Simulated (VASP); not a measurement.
Wanted: the native input for a VASP 6.6.1 run.

```yaml
Task: single point
Functional: PBE
Potentials_or_basis: VASP PAW PBE potentials, release 64 (Zr_sv, Ti_sv, N)
Cutoff: 520 eV
k_mesh: 6 × 6 × 2
Occupations: gaussian, width 0.1 eV
Spin: collinear spin
Starting_moments: "[0.0, 1.0, 1.0, 0.0, 0.0, 0.0] μB"
Dipole_correction: no
Further_INCAR_settings: ALGO = Normal; EDIFF = 1e-06; NBANDS = 38
```

The structure of ZrTi2N3 lies in POSCAR:

```
ZrTi2N3
1.0
    3.0915952000      0.0000000000      0.0000000000
   -1.5457976000      2.6774000000      0.0000000000
    0.0000000000      0.0000000000      7.5634759000
Zr Ti N
1 2 3
Direct
    0.0000000000      0.0000000000      0.0000000000
    0.3333333000      0.6666667000      0.6586120000
    0.6666667000      0.3333333000      0.3413880000
    0.6666667000      0.3333333000      0.8171620000
    0.0000000000      0.0000000000      0.5000000000
    0.3333333000      0.6666667000      0.1828380000
```

One way to write it, as run:

INCAR

```
ALGO = Normal
EDIFF = 1E-6
ENCUT = 520
GGA = PE
ISIF = 2
ISMEAR = 0
ISPIN = 2
LASPH = T
LCHARG = F
LMAXMIX = 4
LORBIT = 11
LREAL = F
LWAVE = F
MAGMOM = 0 1 1 0 0 0
NBANDS = 38
NELM = 150
PREC = Accurate
SIGMA = 0.1
```

KPOINTS

```
k-points
0
Gamma
  6 6 2
```

Potentials or basis: VASP PAW PBE potentials, release 64 (Zr_sv, Ti_sv, N).

Command:

```console
$ cat potpaw_PBE.64/Zr_sv/POTCAR potpaw_PBE.64/Ti_sv/POTCAR potpaw_PBE.64/N/POTCAR > POTCAR
$ mpirun -np 1 vasp_std > vasp.out
```

Results of the run:

| Property | Result |
| --- | --- |
| Pressure | 0.4 GPa |
| Largest force | 0.054 eV/Å |
| Net moment | 0.00 μB per cell |
| Valence electrons inside the program's atomic spheres | Zr 9.96; Ti 10.31; N 3.74, 3.72 (each value once) |

Caveat: the k points lie up to 0.42 Å⁻¹ apart.

Wall time 69 s on 1 thread of Intel(R) Xeon(R) Platinum 8488C (Sapphire Rapids), on a shared host, peak memory 0.23 GiB.
